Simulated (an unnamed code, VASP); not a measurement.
# One calculation of Li7B, two programs

INCAR

```
PREC = Accurate ; ENCUT = 600
EDIFF = 1E-7 ; ISMEAR = 0
SIGMA = 0.1 ; LREAL = False
LASPH = True ; NELM = 80
ALGO = Normal ; ISIF = 3
LWAVE = False ; LCHARG = False
GGA = PE ; IBRION = 2
NSW = 90 ; EDIFFG = -0.04
```

Contents of KPOINTS:

```
regular mesh
0
Gamma
  4 4 4
```

File POSCAR:

```
Li7B
1.0
    0.0000000000      4.1008489000      4.1008489000
    4.1008489000      0.0000000000      4.1008489000
    4.1008489000      4.1008489000      0.0000000000
Li B
7 1
Direct
    0.6368671400      0.3631328600      0.3631328600
    0.3631328600      0.6368671400      0.6368671400
    0.3631328600      0.6368671400      0.3631328600
    0.6368671400      0.3631328600      0.6368671400
    0.3631328600      0.3631328600      0.6368671400
    0.6368671400      0.6368671400      0.3631328600
    0.0000000000      0.0000000000      0.0000000000
    0.5000000000      0.5000000000      0.5000000000
```

Input for the unnamed code:

```yaml
crystal:
  lattice:
    - [0.0, 4.1008489, 4.1008489]
    - [4.1008489, 0.0, 4.1008489]
    - [4.1008489, 4.1008489, 0.0]
  atoms:
    - { symbol: Li, position: [0.63686714, 0.36313286, 0.36313286] }
    - { symbol: Li, position: [0.36313286, 0.63686714, 0.63686714] }
    - { symbol: Li, position: [0.36313286, 0.63686714, 0.36313286] }
    - { symbol: Li, position: [0.63686714, 0.36313286, 0.63686714] }
    - { symbol: Li, position: [0.36313286, 0.36313286, 0.63686714] }
    - { symbol: Li, position: [0.63686714, 0.63686714, 0.36313286] }
    - { symbol: Li, position: [0.0, 0.0, 0.0] }
    - { symbol: B, position: [0.5, 0.5, 0.5] }
basis:
  ecutwfc: 420
kpoints:
  mp_grid: { grid: [4, 4, 4] }
hamiltonian:
  xc: pbe
scf:
  occupations: { method: gaussian, width: 0.1 }
  lower_state_search: "off"
output:
  forces: true
  stress: true
  eigenvalues: true
relax:
  adjacent_minimum: "off"
  f_tol: 0.04
  max_steps: 70
  cell: { stress_tol: 0.4 }
```

Alike in both runs: task relaxation of cell and atoms; functional PBE; k mesh 4 × 4 × 4; occupations gaussian, width 0.1 eV; no spin polarisation.

```csv
,VASP,unnamed code
version,VASP 6.6.1,unnamed code
potentials or method,"VASP PAW PBE potentials, release 64 (Li_sv, B), cutoff 600 eV","scalar-relativistic, plane waves, PAW"
valence electrons in the cell,24,24
```

```tsv
	VASP	unnamed code	unnamed code less VASP
gap on the k mesh at the Fermi level, each at its own relaxed structure (eV)	none	none	-
relaxed volume (Å³/atom)	27.31	29.78	+2.472
relaxed cell length with the largest relative difference (Å)	6.761	6.959	+0.1981
```

A gap of «none» marks a metal or a gap that the smearing closes. One of these differences is far larger than is usual between the two programs; its cause wasn't traced.

Noted on VASP's run: the cutoff is short for stress, so the pressure is rough; the volume moved by over 15 %.

Run times:

- unnamed code: 18 s of wall time on 1 thread of an Arm Neoverse V2, started by `dft run input.yaml --threads 1 --pin off --max-ram 2048MiB --backend cpu --events-out ev --progress --plain --runs-dir out`.

Each time is that of a single run on a shared host, so it is rough. The unnamed code's time covers its whole relaxation, of 9 steps. The unnamed code was a development build.
